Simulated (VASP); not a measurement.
A run of VASP 6.6.1:

The input POSCAR:

```
Se
1.0
   -1.7195776932      1.7195776932      1.7195776932
    1.7195776932     -1.7195776932      1.7195776932
    1.7195776932      1.7195776932     -1.7195776932
Se
1
Direct
    0.0000000000      0.0000000000      0.0000000000
```

INCAR.step1

```
ALGO = Normal ; EDIFF = 1E-4
ENCUT = 520 ; GGA = PE
ISMEAR = -1 ; LASPH = True
LCHARG = False ; LREAL = False
LWAVE = True ; NBANDS = 9
NELM = 100 ; PREC = Accurate
SIGMA = 0.15
```

INCAR.step2

```
ALGO = Normal ; EDIFF = 1E-6
ENCUT = 520 ; ISIF = 2
ISMEAR = -1 ; ISTART = 1
LASPH = True ; LCHARG = False
LMIXTAU = True ; LREAL = False
LWAVE = False ; METAGGA = R2SCAN
NBANDS = 9 ; NELM = 100
PREC = Accurate ; SIGMA = 0.15
```

Contents of KPOINTS:

```
k-points
0
Gamma
  20 20 20
```

Potentials or basis: VASP PAW PBE potentials, release 64 (Se).

Command:

```bash
$ cat potpaw_PBE.64/Se/POTCAR > POTCAR
$ cp INCAR.step1 INCAR
$ mpirun -np 1 vasp_std > vasp.out
$ cp INCAR.step2 INCAR
$ mpirun -np 1 vasp_std > vasp.out
```

Hardware: 1 thread of Intel(R) Xeon(R) Platinum 8259CL CPU @ 2.50GHz (Skylake/Cascade Lake), with other jobs on the host.

Problem. How long does it take, and how much memory?

Solution. It took 2 min on 1 thread of Intel(R) Xeon(R) Platinum 8259CL CPU @ 2.50GHz (Skylake/Cascade Lake), on a shared host, peak memory 0.17 GiB. Counts: k points 256.
